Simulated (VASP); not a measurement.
# Au (Pm-3m) in VASP: a series of runs

The runs below take Au through single point, with HSE06, BLYP+D4.

Everything below comes from runs of VASP 6.6.1. Logs are shortened: lines on timing, memory, paths and dates and some standing lists are left out, and cuts for length are marked.

## 1. The cell of the first run

The structure is cubic, space group Pm-3m (No. 221). The conventional cell has a = 2.748 Å, b = 2.748 Å, c = 2.748 Å, α = 90.00°, β = 90.00°, γ = 90.00°. Au (site symmetry m-3m) has 6 Au at 2.75 Å within 3.6 Å.

This isn't the form of Au at room conditions, which is fcc.

## 2. Single point, HSE06, non-collinear spin, zero start, spin-orbit coupling

Contents of POSCAR:

```
Au
1.0
    2.7484100000      0.0000000000      0.0000000000
    0.0000000000      2.7484100000      0.0000000000
    0.0000000000      0.0000000000      2.7484100000
Au
1
Direct
    0.5000000000      0.5000000000      0.5000000000
```

Contents of INCAR.step1:

```
SYSTEM = Au
PREC = Accurate ; ENCUT = 400
EDIFF = 1E-5 ; ISMEAR = -1
SIGMA = 0.05 ; LREAL = .FALSE.
LASPH = .TRUE. ; NELM = 200
ALGO = Normal ; ISIF = 2
LWAVE = .TRUE. ; LCHARG = .FALSE.
MAGMOM = 0 0 0 ; LORBIT = 11
LSORBIT = .TRUE. ; GGA_COMPAT = .FALSE.
LORBMOM = .TRUE. ; LMAXMIX = 4
NBANDS = 22 ; GGA = PE
```

Contents of INCAR.step2:

```
SYSTEM = Au
PREC = Accurate ; ENCUT = 400
EDIFF = 1E-6 ; ISMEAR = -1
SIGMA = 0.05 ; LREAL = .FALSE.
LASPH = .TRUE. ; NELM = 200
ALGO = Normal ; ISIF = 2
LWAVE = .FALSE. ; LCHARG = .FALSE.
MAGMOM = 0 0 0 ; LORBIT = 11
LSORBIT = .TRUE. ; GGA_COMPAT = .FALSE.
LORBMOM = .TRUE. ; LMAXMIX = 4
GGA = PE ; LHFCALC = .TRUE.
HFSCREEN = 0.2079 ; PRECFOCK = Normal
NBANDS = 22 ; ISTART = 1
```

Contents of KPOINTS:

```
Automatic mesh
0
G
  4 4 4
  0 0 0
```

Potentials or basis: VASP PAW PBE potentials, release 64 (Au).

Run with:

```bash
$ cat potpaw_PBE.64/Au/POTCAR > POTCAR
$ cp INCAR.step1 INCAR
$ mpirun -np 1 vasp_ncl > vasp.out
$ cp INCAR.step2 INCAR
$ mpirun -np 1 vasp_ncl > vasp.out
```

OUTCAR:

```text
SYSTEM = Au
   PREC = Accurate
   ENCUT = 400
   EDIFF = 1E-6
   ISMEAR = -1
   LREAL = .FALSE.
   LASPH = .TRUE.
   NELM = 200
   ISIF = 2
   LORBIT = 11
   LSORBIT = .TRUE.
   GGA = PE
   LHFCALC = .TRUE.
   HFSCREEN = 0.2079
   PRECFOCK = Normal
   ISTART = 1

 ion  position               nearest neighbor table
   1  0.500  0.500  0.500-

  LATTYP: Found a simple cubic cell.
 ALAT       =     2.7484100000

  Lattice vectors:

 A1 = (   2.7484100000,   0.0000000000,   0.0000000000)
 A2 = (   0.0000000000,   2.7484100000,   0.0000000000)
 A3 = (   0.0000000000,   0.0000000000,   2.7484100000)

Analysis of symmetry for initial positions (statically):
=====================================================================
 Subroutine PRICEL returns:
 Original cell was already a primitive cell.

 Routine SETGRP: Setting up the symmetry group for a
 simple cubic supercell.

 Subroutine GETGRP returns: Found 48 space group operations
 (whereof 48 operations were pure point group operations)
 out of a pool of 48 trial point group operations.

The static configuration has the point symmetry O_h .

Analysis of symmetry for dynamics (positions and initial velocities):
=====================================================================
 Subroutine PRICEL returns:
 Original cell was already a primitive cell.

 Routine SETGRP: Setting up the symmetry group for a
 simple cubic supercell.

 Subroutine GETGRP returns: Found 48 space group operations
 (whereof 48 operations were pure point group operations)
 out of a pool of 48 trial point group operations.

The dynamic configuration has the point symmetry O_h .

Analysis of structural, dynamic, and magnetic symmetry:
=====================================================================
 Subroutine PRICEL returns:
 Original cell was already a primitive cell.

 Routine SETGRP: Setting up the symmetry group for a
 simple cubic supercell.

 Subroutine GETGRP returns: Found 48 space group operations
 (whereof 48 operations were pure point group operations)
 out of a pool of 48 trial point group operations.

The overall configuration has the point symmetry O_h .

 Subroutine INISYM returns: Found 48 space group operations
 (whereof 48 operations are pure point group operations),
 and found     1 'primitive' translations

----------------------------------------------------------------------------------------

                                     Primitive cell

  volume of cell :      20.7608

  direct lattice vectors                    reciprocal lattice vectors
     2.748410000  0.000000000  0.000000000     0.363846733  0.000000000  0.000000000
     0.000000000  2.748410000  0.000000000     0.000000000  0.363846733  0.000000000
     0.000000000  0.000000000  2.748410000     0.000000000  0.000000000  0.363846733

  length of vectors
     2.748410000  2.748410000  2.748410000     0.363846733  0.363846733  0.363846733

  position of ions in fractional coordinates (direct lattice)
     0.500000000  0.500000000  0.500000000

  ion indices of the primitive-cell ions
   primitive index   ion index
                 1           1

----------------------------------------------------------------------------------------

 KPOINTS: Automatic mesh

Automatic generation of k-mesh.
 Grid dimensions read from file:
 generate k-points for:    4    4    4

 Generating k-lattice:

  Cartesian coordinates                     Fractional coordinates (reciprocal lattice)
     0.090961683  0.000000000  0.000000000     0.250000000  0.000000000  0.000000000
     0.000000000  0.090961683  0.000000000     0.000000000  0.250000000  0.000000000
     0.000000000  0.000000000  0.090961683     0.000000000  0.000000000  0.250000000

  Length of vectors
     0.090961683  0.090961683  0.090961683

  Shift w.r.t. Gamma in fractional coordinates (k-lattice)
     0.000000000  0.000000000  0.000000000

 Subroutine IBZKPT returns following result:
 ===========================================

 Found     10 irreducible k-points:

 Following reciprocal coordinates:
            Coordinates               Weight
  0.000000  0.000000  0.000000      1.000000
  0.250000  0.000000  0.000000      6.000000
  0.500000  0.000000  0.000000      3.000000
  0.250000  0.250000  0.000000     12.000000
  0.500000  0.250000  0.000000     12.000000
  0.500000  0.500000  0.000000      3.000000
  0.250000  0.250000  0.250000      8.000000
  0.500000  0.250000  0.250000     12.000000
  0.500000  0.500000  0.250000      6.000000
  0.500000  0.500000  0.500000      1.000000
   k-points           NKPTS =     10   k-points in BZ     NKDIM =     64   number of bands    NBANDS=     22
   number of dos      NEDOS =    301   number of ions     NIONS =      1
   total plane-waves  NPLWV =   5832
   dimension x,y,z NGX =    18 NGY =   18 NGZ =   18
   dimension x,y,z NGXF=    36 NGYF=   36 NGZF=   36
   ions per type =               1
   NGX,Y,Z   is equivalent  to a cutoff of  10.89, 10.89, 10.89 a.u.
   NGXF,Y,Z  is equivalent  to a cutoff of  21.78, 21.78, 21.78 a.u.
 SYSTEM =  Au
   PREC   = accura    normal or accurate (medium, high low for compatibility)
   ISTART =      1    job   : 0-new  1-cont  2-samecut
   ICHARG =      0    charge: 1-file 2-atom 10-const
   ISPIN  =      1    spin polarized calculation?
   LNONCOLLINEAR =      T non collinear calculations
   LSORBIT =      T    spin-orbit coupling
   LASPH  =      T    aspherical Exc in radial PAW
   ENCUT  =  400.0 eV  29.40 Ry    5.42 a.u.   4.48  4.48  4.48*2*pi/ulx,y,z
   NELM   =    200;   NELMIN=  2; NELMDL=  0     # of ELM steps
   EDIFF  = 0.1E-05   stopping-criterion for ELM
   LREAL  =      F    real-space projection
   EDIFFG = 0.1E-04   stopping-criterion for IOM
   NSW    =      0    number of steps for IOM
   IBRION =     -1    ionic relax: 0-MD 1-quasi-New 2-CG
   NFREE  =      0    steps in history (QN), initial steepest desc. (CG)
   ISIF   =      2    stress and relaxation
   ISYM   =      3    0-nonsym 1-usesym 2-fastsym
   POTIM  = 0.5000    time-step for ionic-motion
   TEBEG  =    0.0;   TEEND  =   0.0 temperature during run
   PSTRESS=    0.0 pullay stress
   NELECT =      11.0000    total number of electrons
   NUPDOWN=      -1.0000    fix difference up-down
   EMIN   =  10.00;   EMAX   =-10.00  energy-range for DOS
   EFERMI =   0.00;   METHOD = LEGACY
   ISMEAR =    -1;   SIGMA  =   0.05  broadening in eV -4-tet -1-fermi 0-gaus
   EFERMI_NEDOS =   21; number of points for ismear=-14 and -15
   IALGO  =     38    algorithm
   IMIX   =      1    mixing-type and parameters
     AMIX     =   0.40;   BMIX     =  1.00
     AMIX_MAG =   1.60;   BMIX_MAG =  1.00
  volume/ion in A,a.u.               =      20.76       140.10
  Fermi-wavevector in a.u.,A,eV,Ry     =   1.324720  2.503358 23.876646  1.754884
  Thomas-Fermi vector in A             =   2.454234
   LORBIT       =     11    0 simple, 1 ext, 2 COOP (PROOUT), +10 PAW based schemes
   GGA     = PE    functional components
   LHFCALC =     T    Hartree Fock is set to
   PRECFOCK=normal    Normal, Fast or Accurate (Low or Medium for compatibility)
   ENCUT4O =  -1.0   cutoff for four orbital integrals eV
   NKREDX  =     1    reduce k-point grid by
   NKREDY  =     1    reduce k-point grid by
   NKREDZ  =     1    reduce k-point grid by
   AEXX    =    0.2500 exact exchange contribution
   HFSCREEN=    0.2079 screening length (either q_TF or 0.3 A-1)
   HFSCREENC=   0.2079 screening length for correlation (either q_TF or 0.3 A-1)
   ENCUTFOCK=  -1.0 apply spherical cutoff to Coloumb kernel
   IVDW    =     0    specifies the selected vdW correction
   LEPSILON=     F    determine dielectric tensor
   LRPA    =     F    only Hartree local field effects (RPA)
  energy-cutoff  :      400.00
  volume of cell :       20.76
 maximum number of plane-waves:       778
 NGX is ok and might be reduce to    18

 number of electron      10.9999995 magnetization      -0.0000000      0.0000003      0.0000003

 number of electron      10.9999995 magnetization      -0.0000000     -0.0000004     -0.0000004

 number of electron      10.9999995 magnetization       0.0000000     -0.0000010     -0.0000010

 Free energy of the ion-electron system (eV)
  ---------------------------------------------------
  ext. energy  EPLUGINS =         0.00000000
  ---------------------------------------------------
  free energy    TOTEN  =        -3.56503955 eV

  energy without entropy =       -3.55659062  energy(sigma->0) =       -3.56081509

 E-fermi :   7.9035     XC(G=0):  -9.3997

 val. band max:        5.4233935909   @ k =   0.5000   0.0000   0.0000
 cond. band min:       7.9839891817   @ k =   0.5000   0.2500   0.0000
 fundamental gap:      2.5605955908
 Fermi energy:         7.9035177524

 k-point     1 :       0.0000    0.0000    0.0000
  band No.  band energies     occupation
      1      -2.5929      1.00000
      2      -2.5929      1.00000
      3      -1.0015      1.00000
      4      -1.0015      1.00000
      5      -1.0015      1.00000
      6      -1.0015      1.00000
[... 14 lines left out ...]
     21      28.2111      0.00000
     22      28.2111      0.00000

 k-point     2 :       0.2500    0.0000    0.0000
  band No.  band energies     occupation
      1      -1.4498      1.00000
      2      -1.4498      1.00000
      3      -0.8214      1.00000
      4      -0.8214      1.00000
      5       0.5712      1.00000
      6       0.5712      1.00000
[... 14 lines left out ...]
     21      26.6886      0.00000
     22      26.6886      0.00000
[... 173 lines left out ...]
     21      25.3813      0.00000
     22      25.3813      0.00000

 k-point    10 :       0.5000    0.5000    0.5000
  band No.  band energies     occupation
      1      -0.5607      1.00000
      2      -0.5607      1.00000
      3      -0.5607      1.00000
      4      -0.5607      1.00000
      5       0.3948      1.00000
      6       0.3948      1.00000
[... 14 lines left out ...]
     21      23.1904      0.00000
     22      23.1904      0.00000

------------------------ aborting loop because EDIFF is reached ----------------------------------------

  FORCE on cell =-STRESS in cart. coord.  units (eV):
  Direction    XX          YY          ZZ          XY          YZ          ZX
  --------------------------------------------------------------------------------------
  -------------------------------------------------------------------------------------
  Total       -0.8631125     -0.8631125     -0.8631125      0.0000000      0.0000000      0.0000000
  in kB      -66.6090801    -66.6090801    -66.6090801      0.0000000      0.0000000      0.0000000
  external PRESSURE =     -66.6090801 kB  Pullay stress =       0.0000000 kB

 VOLUME and BASIS-vectors are now :
 -----------------------------------------------------------------------------
  energy-cutoff  :      400.00
  volume of cell :       20.76
      direct lattice vectors                 reciprocal lattice vectors
     2.748410000  0.000000000  0.000000000     0.363846733  0.000000000  0.000000000
     0.000000000  2.748410000  0.000000000     0.000000000  0.363846733  0.000000000
     0.000000000  0.000000000  2.748410000     0.000000000  0.000000000  0.363846733

 POSITION                                       TOTAL-FORCE (eV/Angst)
 -----------------------------------------------------------------------------------
      1.37420      1.37420      1.37420         0.000000      0.000000      0.000000
 -----------------------------------------------------------------------------------
    total drift:                                0.000001      0.000002      0.000002

  FREE ENERGIE OF THE ION-ELECTRON SYSTEM (eV)
  ---------------------------------------------------
  free  energy   TOTEN  =        -3.5650395548 eV

  energy  without entropy=       -3.5565906190  energy(sigma->0) =       -3.56081509

 orbital moment (x)

 # of ion     p       d       tot
 ----------------------------------------
  1         0.000  -0.000  -0.000
 ----------------------------------------
            0.000  -0.000  -0.000

 orbital moment (y)

 # of ion     p       d       tot
 ----------------------------------------
  1         0.000  -0.000   0.000
 ----------------------------------------
            0.000  -0.000   0.000

 orbital moment (z)

 # of ion     p       d       tot
 ----------------------------------------
  1         0.000  -0.000   0.000
 ----------------------------------------
            0.000  -0.000   0.000

 Spin-Orbit-Coupling matrix elements

 Ion:    1  E_soc:     -0.5244304
 l=   1
     0.0000000    -0.0204766    -0.0204766
    -0.0204766     0.0000000    -0.0204766
    -0.0204766    -0.0204766     0.0000000
 l=   2
     0.0000000    -0.0098614     0.0000000    -0.0098614    -0.0570670
    -0.0098614     0.0000000    -0.0428003    -0.0098614    -0.0142668
     0.0000000    -0.0428003     0.0000000    -0.0428002     0.0000000
    -0.0098614    -0.0098614    -0.0428002     0.0000000    -0.0142668
    -0.0570670    -0.0142668     0.0000000    -0.0142668     0.0000000
 l=   3
     0.0000000     0.0000000     0.0000000     0.0000000     0.0000000     0.0000000     0.0000000
     0.0000000     0.0000000     0.0000000     0.0000000     0.0000000     0.0000000     0.0000000
     0.0000000     0.0000000     0.0000000     0.0000000     0.0000000     0.0000000     0.0000000
     0.0000000     0.0000000     0.0000000     0.0000000     0.0000000     0.0000000     0.0000000
     0.0000000     0.0000000     0.0000000     0.0000000     0.0000000     0.0000000     0.0000000
     0.0000000     0.0000000     0.0000000     0.0000000     0.0000000     0.0000000     0.0000000
     0.0000000     0.0000000     0.0000000     0.0000000     0.0000000     0.0000000     0.0000000

 total charge

# of ion       s       p       d       tot
------------------------------------------
    1        0.588   0.273   8.801   9.662

 magnetization (x)

# of ion       s       p       d       tot
------------------------------------------
    1        0.000   0.000   0.000   0.000

 magnetization (y)

# of ion       s       p       d       tot
------------------------------------------
    1       -0.000  -0.000   0.000  -0.000

 magnetization (z)

# of ion       s       p       d       tot
------------------------------------------
    1       -0.000   0.000   0.000   0.000
```

Run time: 4.3 min. Hardware: 1 thread of Intel Xeon (Emerald Rapids), shared host; peak memory 0.25 GiB.

Results:

* Free energy: -3.5650 eV
* Pressure: -6.7 GPa
* Net moment: 0.00 μB per cell
* Valence electrons inside the program's atomic spheres: Au 9.66

Moments on the atoms (μB; x, y, z):
```
Au  0.00 0.00 0.00
```

Caveat: the k points lie up to 0.57 Å⁻¹ apart; the PAW data sets were made with another functional, which shifts forces and pressure a little.

## 3. Single point, BLYP+D4

This run uses another cell than the first one, of 20.67 Å³/atom.

Contents of INCAR:

```
AGGAC = 1.0
AGGAX = 1.0
ALDAC = 0.0
ALDAX = 1.0
ALGO = Normal
EDIFF = 1E-6
ENCUT = 500
GGA = B5
GGA_COMPAT = False
ISIF = 2
ISMEAR = -1
IVDW = 13
LASPH = True
LCHARG = True
LELF = True
LREAL = False
LVHAR = True
LWAVE = False
NBANDS = 12
NELM = 120
PREC = Accurate
SIGMA = 0.05
VDW_A1 = 0.44488865
VDW_A2 = 4.0933009
VDW_S6 = 1.0
VDW_S8 = 2.34076671
```

Contents of KPOINTS:

```
k-points
0
Gamma
  10 10 10
```

Contents of POSCAR:

```
Au
1.0
    2.7442038280      0.0000000000      0.0000000000
    0.0000000000      2.7442038280      0.0000000000
    0.0000000000      0.0000000000      2.7442038280
Au
1
Direct
    0.5000000000      0.5000000000      0.5000000000
```

Potentials or basis: VASP PAW PBE potentials, release 64 (Au).

Run with:

```bash
$ cat potpaw_PBE.64/Au/POTCAR > POTCAR
$ mpirun -np 1 vasp_std > vasp.out
```

Run time: 12 s. Hardware: 1 thread of Intel Xeon 8481C, shared host; peak memory 0.13 GiB.

The run converged. Its results:

* Free energy: -3.4855 eV
* Pressure: 0.6 GPa
* Band gap on the k mesh: zero (an odd number of electrons rules out a gap without spin polarisation)
* Dispersion energy per atom: -1.104 eV

Levels at points of the mesh, in eV from the Fermi level:
```tsv
k point	band 2	band 3	band 4	band 5	band 6	band 7	band 8	band 9
(0.00, 0.00, 0.00)	-5.70	-5.70	-1.49	-1.49	-1.49	13.83	13.83	13.83
(0.50, 0.00, 0.00)	-5.30	-2.94	-2.94	-1.36	-0.28	2.02	16.49	18.67
(0.50, 0.50, 0.00)	-4.96	-2.68	-2.68	-0.33	3.89	3.89	6.32	11.88
(0.50, 0.50, 0.50)	-4.96	-4.96	-0.24	-0.24	8.39	8.39	8.39	10.55
```

Caveat: the dispersion term is far too large for a dense solid, which distorts pressure and volume; the PAW data sets were made with another functional, which shifts forces and pressure a little; spin-orbit coupling is left out, which moves the levels of the heavy elements.

The gap in the log of VASP goes by the Fermi energy; the results here count the filled bands.